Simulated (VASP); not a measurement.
WC2, 3 atoms in the cell. Symmetry: I4/mmm, No. 139, tetragonal system. Conventional cell: a = 2.829 Å, b = 2.829 Å, c = 6.891 Å, α = 90.00°, β = 90.00°, γ = 90.00°. C (site symmetry 4mm) has 9 C at 2.28 to 2.83 Å and 5 W at 2.30 to 2.31 Å within 3.0 Å. Within 3.0 Å of W (site symmetry 4/mmm) lie 10 C at 2.30 to 2.31 Å and 4 W at 2.83 Å. 

```yaml
Program: VASP 6.6.1
Task: relaxation of cell and atoms
Functional: PBE
Potentials_or_basis: VASP PAW PBE potentials, release 64 (C, W_sv)
Cutoff: 600 eV
k_mesh: 10 × 10 × 10
Occupations: gaussian, width 0.1 eV
Spin: no spin polarisation
Dipole_correction: no
Further_INCAR_settings: ALGO = Normal; EDIFF = 1e-07; IBRION = 2; EDIFFG = -0.05; NSW = 80; ISIF = 3
```

Potentials or basis: VASP PAW PBE potentials, release 64 (C, W_sv).

Run with:

```sh
$ cat potpaw_PBE.64/C/POTCAR potpaw_PBE.64/W_sv/POTCAR > POTCAR
$ mpirun -np 1 vasp_std > vasp.out
```

Hardware: 1 thread of Intel(R) Xeon(R) Platinum 8488C (Sapphire Rapids) (shared host).

How long does it take, and how much memory?

Wall time 26 min on 1 thread of Intel(R) Xeon(R) Platinum 8488C (Sapphire Rapids) (shared host), peak memory 0.22 GiB. Counts: scf iterations 261, k points 102, ion steps 31.
